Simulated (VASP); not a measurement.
# Pd (Fm-3m) in VASP: notebook

Runs on Pd. Level: PBEsol. Tasks: relaxation of cell and atoms, single point.

Everything below comes from runs of VASP 6.6.1. Logs are shortened: lines on timing, memory, paths and dates and some standing lists are left out, and cuts for length are marked.

## (1) The cell of the first run

Symmetry: Fm-3m, No. 225, cubic system. Conventional cell: a = 3.893 Å, b = 3.893 Å, c = 3.893 Å, α = 90.00°, β = 90.00°, γ = 90.00°. Within 3.6 Å of Pd (site symmetry m-3m) lie 12 Pd at 2.75 Å.

## (2) Relaxation of cell and atoms, PBEsol

The input, INCAR:

```
SYSTEM = Pd
  PREC = Accurate
  ENCUT = 500
  EDIFF = 1E-7
  ISMEAR = -1
  SIGMA = 0.05
  LREAL = .False.
  LASPH = .True.
  NELM = 120
  ALGO = Normal
  ISIF = 3
  LWAVE = .False.
  LCHARG = .False.
  GGA = PS
  IBRION = 2
  NSW = 80
  EDIFFG = -0.02
  GGA_COMPAT = .False.
  NELMIN = 4
```

The input, KPOINTS:

```
Automatic mesh
0
Gamma
  18 18 18
  0 0 0
```

The input, POSCAR:

```
Pd
1.0
    0.0000000000      1.9465000000      1.9465000000
    1.9465000000      0.0000000000      1.9465000000
    1.9465000000      1.9465000000      0.0000000000
Pd
1
Direct
    0.0000000000      0.0000000000      0.0000000000
```

Potentials or basis: VASP PAW PBE potentials, release 64 (Pd).

Run with:

```console
$ cat potpaw_PBE.64/Pd/POTCAR > POTCAR
$ mpirun -np 1 vasp_std > vasp.out
```

OUTCAR:

```text
SYSTEM = Pd
   PREC = Accurate
   ENCUT = 500
   EDIFF = 1E-7
   ISMEAR = -1
   LREAL = .False.
   LASPH = .True.
   NELM = 120
   ISIF = 3
   GGA = PS
   IBRION = 2
   NSW = 80
   EDIFFG = -0.02
   NELMIN = 4

 ion  position               nearest neighbor table
   1  0.000  0.000  0.000-

  LATTYP: Found a face centered cubic cell.
 ALAT       =     3.8930000000

  Lattice vectors:

 A1 = (   0.0000000000,   1.9465000000,   1.9465000000)
 A2 = (   1.9465000000,   0.0000000000,   1.9465000000)
 A3 = (   1.9465000000,   1.9465000000,   0.0000000000)

Analysis of symmetry for initial positions (statically):
=====================================================================
 Subroutine PRICEL returns:
 Original cell was already a primitive cell.

 Routine SETGRP: Setting up the symmetry group for a
 face centered cubic supercell.

 Subroutine GETGRP returns: Found 48 space group operations
 (whereof 48 operations were pure point group operations)
 out of a pool of 48 trial point group operations.

The static configuration has the point symmetry O_h .

Analysis of symmetry for dynamics (positions and initial velocities):
=====================================================================
 Subroutine PRICEL returns:
 Original cell was already a primitive cell.

 Routine SETGRP: Setting up the symmetry group for a
 face centered cubic supercell.

 Subroutine GETGRP returns: Found 48 space group operations
 (whereof 48 operations were pure point group operations)
 out of a pool of 48 trial point group operations.

The dynamic configuration has the point symmetry O_h .

 Subroutine INISYM returns: Found 48 space group operations
 (whereof 48 operations are pure point group operations),
 and found     1 'primitive' translations

----------------------------------------------------------------------------------------

                                     Primitive cell

  volume of cell :      14.7500

  direct lattice vectors                    reciprocal lattice vectors
     0.000000000  1.946500000  1.946500000    -0.256871307  0.256871307  0.256871307
     1.946500000  0.000000000  1.946500000     0.256871307 -0.256871307  0.256871307
     1.946500000  1.946500000  0.000000000     0.256871307  0.256871307 -0.256871307

  length of vectors
     2.752766699  2.752766699  2.752766699     0.444914156  0.444914156  0.444914156

  position of ions in fractional coordinates (direct lattice)
     0.000000000  0.000000000  0.000000000

  ion indices of the primitive-cell ions
[... 82 lines left out ...]
   POTIM  = 0.5000    time-step for ionic-motion
   TEBEG  =    0.0;   TEEND  =   0.0 temperature during run
   PSTRESS=    0.0 pullay stress
   NELECT =      10.0000    total number of electrons
   NUPDOWN=      -1.0000    fix difference up-down
   EMIN   =  10.00;   EMAX   =-10.00  energy-range for DOS
   EFERMI =   0.00;   METHOD = LEGACY
   ISMEAR =    -1;   SIGMA  =   0.05  broadening in eV -4-tet -1-fermi 0-gaus
   EFERMI_NEDOS =   21; number of points for ismear=-14 and -15
   IALGO  =     38    algorithm
   IMIX   =      4    mixing-type and parameters
     AMIX     =   0.40;   BMIX     =  1.00
     AMIX_MAG =   1.60;   BMIX_MAG =  1.00
  volume/ion in A,a.u.               =      14.75        99.54
  Fermi-wavevector in a.u.,A,eV,Ry     =   1.438171  2.717748 28.141404  2.068335
  Thomas-Fermi vector in A             =   2.557167
   LORBIT       =      0    0 simple, 1 ext, 2 COOP (PROOUT), +10 PAW based schemes
   GGA     = PS    functional components
   LHFCALC =     F    Hartree Fock is set to
   AEXX    =    0.0000 exact exchange contribution
   IVDW    =     0    specifies the selected vdW correction
   LEPSILON=     F    determine dielectric tensor
   LRPA    =     F    only Hartree local field effects (RPA)
 conjugate gradient relaxation of ions
 non-spin polarized calculation
  energy-cutoff  :      500.00
  volume of cell :       14.75
 maximum number of plane-waves:       388
   NGX =  9   NGY =  9   NGZ =  9

--------------------------------------- Ionic step        1  -------------------------------------------

 number of electron      10.0000000 magnetization

 number of electron       9.9999999 magnetization

 Free energy of the ion-electron system (eV)
  ---------------------------------------------------
  ext. energy  EPLUGINS =         0.00000000
  ---------------------------------------------------
  free energy    TOTEN  =        -5.97093584 eV

  energy without entropy =       -5.95276245  energy(sigma->0) =       -5.96184915

------------------------ aborting loop because EDIFF is reached ----------------------------------------

  FORCE on cell =-STRESS in cart. coord.  units (eV):
  Direction    XX          YY          ZZ          XY          YZ          ZX
  --------------------------------------------------------------------------------------
  -------------------------------------------------------------------------------------
  Total       -0.2718080     -0.2718080     -0.2718080      0.0000000      0.0000000      0.0000000
  in kB      -29.5242985    -29.5242985    -29.5242985      0.0000000      0.0000000      0.0000000
  external PRESSURE =     -29.5242985 kB  Pullay stress =       0.0000000 kB
[... 22 lines left out ...]
--------------------------------------- Ionic step        2  -------------------------------------------

 number of electron      10.0000005 magnetization

 E-fermi :  10.3153     XC(G=0): -13.6278

 val. band max:       10.3142297615   @ k =   0.5000   0.1111   0.0000
 cond. band min:      10.3154804472   @ k =  -0.3333   0.0556   0.0000
 fundamental gap:      0.0012506858
 Fermi energy:        10.3153337084

 k-point     1 :       0.0000    0.0000    0.0000
  band No.  band energies     occupation
      1       2.7520      2.00000
      2       7.2655      2.00000
      3       7.2655      2.00000
      4       7.2655      2.00000
      5       9.0071      2.00000
      6       9.0071      2.00000
      7      27.4428      0.00000
      8      32.4414      0.00000
      9      32.4414      0.00000
[... 310 lines left out ...]
--------------------------------------- Ionic step        3  -------------------------------------------

 number of electron      10.0000002 magnetization

 Free energy of the ion-electron system (eV)
  ---------------------------------------------------
  ext. energy  EPLUGINS =         0.00000000
  ---------------------------------------------------
  free energy    TOTEN  =        -5.97301936 eV

  energy without entropy =       -5.95522772  energy(sigma->0) =       -5.96412354

 E-fermi :   9.8845     XC(G=0): -13.4742

 val. band max:        9.8816559940   @ k =   0.5000   0.1111   0.0000
 cond. band min:       9.8849137660   @ k =   0.4444   0.1667   0.0000
 fundamental gap:      0.0032577720
 Fermi energy:         9.8844905828

 k-point     1 :       0.0000    0.0000    0.0000
  band No.  band energies     occupation
      1       2.5192      2.00000
      2       6.9538      2.00000
      3       6.9538      2.00000
      4       6.9538      2.00000
      5       8.6271      2.00000
      6       8.6271      2.00000
      7      27.0105      0.00000
      8      31.8671      0.00000
      9      31.8671      0.00000
[... 304 lines left out ...]
  FREE ENERGIE OF THE ION-ELECTRON SYSTEM (eV)
  ---------------------------------------------------
  free  energy   TOTEN  =        -5.9730193600 eV

  energy  without entropy=       -5.9552277158  energy(sigma->0) =       -5.96412354

 reached required accuracy - stopping structural energy minimisation
```

CONTCAR:

```text
Pd
   1.00000000000000
     0.0000000000000000    1.9367429219573764    1.9367429219573764
     1.9367429219573764    0.0000000000000000    1.9367429219573764
     1.9367429219573764    1.9367429219573764    0.0000000000000000
  Pd
     1
Direct
     0.0000000000000000    0.0000000000000000    0.0000000000000000

  0.00000000E+00  0.00000000E+00  0.00000000E+00
```

Run time: 34 s. Hardware: 1 thread of Intel Xeon (Emerald Rapids), shared host; peak memory 0.15 GiB.

Results:

| Property | Result |
| --- | --- |
| Free energy | -5.9730 eV |
| Relaxed volume | 14.53 Å³/atom |
| Relaxed cell | a = 2.739 Å, b = 2.739 Å, c = 2.739 Å, α = 60.00°, β = 60.00°, γ = 60.00° |
| Space group after relaxing (to 0.1 Å) | Fm-3m (No. 225) |
| Energy gained by relaxing | 2.1 meV/atom |
| Ionic steps | 3 |
| Pressure after relaxing | 0.0 GPa |
| Band gap on the k mesh | zero (bands 5 and 6 overlap by 1.63 eV) |

The path:
```csv
step,energy change (eV),largest force (eV/Å),pressure (GPa),volume (Å³)
1,0.0000,0.0000,-2.95,14.75
2,0.0036,0.0000,5.34,14.18
3,-0.0021,0.0000,-0.01,14.53
```

Final structure:
```
CELL_PARAMETERS angstrom
0.00000 1.93674 1.93674
1.93674 0.00000 1.93674
1.93674 1.93674 0.00000
ATOMIC_POSITIONS crystal
Pd 0.00000 0.00000 0.00000
```

Levels at points of the mesh, in eV from the Fermi level:
| k point | band 2 | band 3 | band 4 | band 5 | band 6 | band 7 | band 8 | band 9 |
| --- | --- | --- | --- | --- | --- | --- | --- | --- |
| (0.00, 0.00, 0.00) | -2.93 | -2.93 | -2.93 | -1.26 | -1.26 | 17.13 | 21.98 | 21.98 |
| (0.50, 0.00, 0.00) | -2.98 | -2.98 | -0.02 | -0.02 | 0.88 | 7.38 | 16.49 | 21.15 |
| (0.50, 0.50, 0.00) | -5.27 | -0.05 | 0.30 | 0.30 | 3.24 | 10.86 | 13.19 | 13.19 |

Caveat: the PAW data sets were made with another functional, which shifts forces and pressure a little.

## (3) Single point, PBEsol

This run uses another cell than the first one, of 14.55 Å³/atom.

The input, INCAR:

```
PREC = Accurate ; ENCUT = 500
EDIFF = 1E-6 ; ISMEAR = -1
SIGMA = 0.05 ; LREAL = F
LASPH = T ; NELM = 120
ALGO = Normal ; ISIF = 2
LWAVE = F ; LCHARG = F
GGA = PS ; NBANDS = 11
GGA_COMPAT = F
```

The input, KPOINTS:

```
Automatic mesh
0
Gamma
  18 18 18
```

The input, POSCAR:

```
Pd
1.0
    0.0000000000      1.9376624293      1.9376624293
    1.9376624293      0.0000000000      1.9376624293
    1.9376624293      1.9376624293      0.0000000000
Pd
1
Direct
    0.0000000000      0.0000000000      0.0000000000
```

Potentials or basis: VASP PAW PBE potentials, release 64 (Pd).

Run with:

```console
$ cat potpaw_PBE.64/Pd/POTCAR > POTCAR
$ mpirun -np 1 vasp_std > vasp.out
```

Wall time 13 s (1 thread of Intel Xeon 8481C, shared host); peak memory 0.15 GiB.

It converged, with:

| Property | Result |
| --- | --- |
| Free energy | -5.9729 eV |
| Pressure | -0.3 GPa |
| Band gap on the k mesh | zero (bands 5 and 6 overlap by 1.62 eV) |

Levels at points of the mesh, in eV from the Fermi level:
```csv
k point,band 2,band 3,band 4,band 5,band 6,band 7,band 8,band 9
"(0.00, 0.00, 0.00)",-2.92,-2.92,-2.92,-1.25,-1.25,17.13,21.97,21.97
"(0.50, 0.00, 0.00)",-2.97,-2.97,-0.02,-0.02,0.88,7.37,16.49,21.14
"(0.50, 0.50, 0.00)",-5.25,-0.05,0.30,0.30,3.24,10.85,13.18,13.18
```

Caveat: the PAW data sets were made with another functional, which shifts forces and pressure a little.
